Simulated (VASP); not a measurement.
A run of VASP 6.6.1:

INCAR

```
PREC = Accurate
ENCUT = 500
EDIFF = 1E-6
ISMEAR = 0
SIGMA = 0.1
LREAL = False
LASPH = True
NELM = 120
ALGO = Normal
ISIF = 2
LWAVE = False
LCHARG = False
GGA = PS
IVDW = 12
NBANDS = 32
GGA_COMPAT = False
```

Contents of KPOINTS:

```
Automatic mesh
0
Gamma
  12 12 6
```

The input POSCAR:

```
NbAs2
1.0
    4.6247025911     -1.6548982431      0.0052240782
    4.6247025911      1.6548982431      0.0052240782
   -3.7748554500      0.0000000000      6.6864255970
Nb As
2 4
Direct
    0.1570349773      0.1570349773      0.1954447768
    0.8429650227      0.8429650227      0.8045552232
    0.4054715080      0.4054715080      0.1107859885
    0.5945284920      0.5945284920      0.8892140115
    0.8595792766      0.8595792766      0.4721820115
    0.1404207234      0.1404207234      0.5278179885
```

Potentials or basis: VASP PAW PBE potentials, release 64 (Nb_sv, As).

The run is started by

```sh
$ cat potpaw_PBE.64/Nb_sv/POTCAR potpaw_PBE.64/As/POTCAR > POTCAR
$ mpirun -np 1 vasp_std > vasp.out
```

Hardware: 1 thread of Oxide Virtual Turin-like Processor, on a shared host.

Problem. How long does it take, and how much memory?

Solution. Wall time 22 min on 1 thread of Oxide Virtual Turin-like Processor (shared host), peak memory 0.68 GiB. Counts: scf iterations 13, k points 242.
